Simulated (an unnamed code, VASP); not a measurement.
**AlAs: VASP beside the unnamed code**

File INCAR:

```
SYSTEM = AlAs
PREC = Accurate ; ENCUT = 400
EDIFF = 1E-8 ; ISMEAR = -1
SIGMA = 0.05 ; LREAL = .FALSE.
LASPH = .TRUE. ; NELM = 120
ALGO = Normal ; ISIF = 2
LWAVE = .FALSE. ; LCHARG = .FALSE.
GGA = PE ; LEFG = .TRUE.
NBANDS = 11 ; GGA_COMPAT = .FALSE.
```

Contents of KPOINTS:

```
Automatic mesh
0
G
  10 10 10
  0 0 0
```

File POSCAR:

```
AlAs
1.0
    0.0000000000      2.8304000000      2.8304000000
    2.8304000000      0.0000000000      2.8304000000
    2.8304000000      2.8304000000      0.0000000000
Al As
1 1
Direct
    0.0000000000      0.0000000000      0.0000000000
    0.7500000000      0.7500000000      0.7500000000
```

Input for the unnamed code:

```yaml
crystal:
  lattice:
    - [0.0, 2.8304, 2.8304]
    - [2.8304, 0.0, 2.8304]
    - [2.8304, 2.8304, 0.0]
  atoms:
    - { symbol: Al, position: [0.0, 0.0, 0.0] }
    - { symbol: As, position: [0.75, 0.75, 0.75] }
kpoints:
  mp_grid: { grid: [10, 10, 10] }
  band_path:
    path:
      - [0.0, 0.0, 0.0]
      - [-0.5, -0.5, 0.0]
      - [-0.375, -0.375, 0.25]
      - [-0.375, 0.0, 0.375]
      - [0.0, 0.0, 0.0]
      - [0.0, 0.0, 0.5]
      - [-0.5, -0.25, 0.25]
      - [-0.5, -0.5, 0.0]
    npoints: 8
scf:
  occupations: { method: fermi_dirac, width: 0.05 }
hamiltonian:
  xc: pbe
  pseudopotentials: { kind: paw }
output:
  forces: true
  stress: true
  eigenvalues: true
  efg: { contact_densities: true }
  populations: true
  bader: true
  dos: { projected: true, de: 0.2, e_range: [-14, 8] }
```

Alike in both runs: task electric field gradients; functional PBE; k mesh 10 × 10 × 10; occupations fermi-dirac, width 0.05 eV; no spin polarisation.

|  | VASP | unnamed code |
| --- | --- | --- |
| version | VASP 6.6.1 | unnamed code |
| potentials or method | VASP PAW PBE potentials, release 64 (Al, As) | PAW with the unnamed code's default frozen-core files, scalar-relativistic |
| plane-wave cutoff (eV) | 400 | 420 |
| valence electrons in the cell | 8 | 18 |

The unnamed code gave:

- pressure (GPa): 2.6

Estimate VASP's values.

pressure (GPa): 2.8.

The functional is the same, so the differences come from potentials, cutoffs and numerics. VASP's potentials hold 8 valence electrons a cell and the unnamed code's 18, so a difference there can come from the potentials and not from the codes.
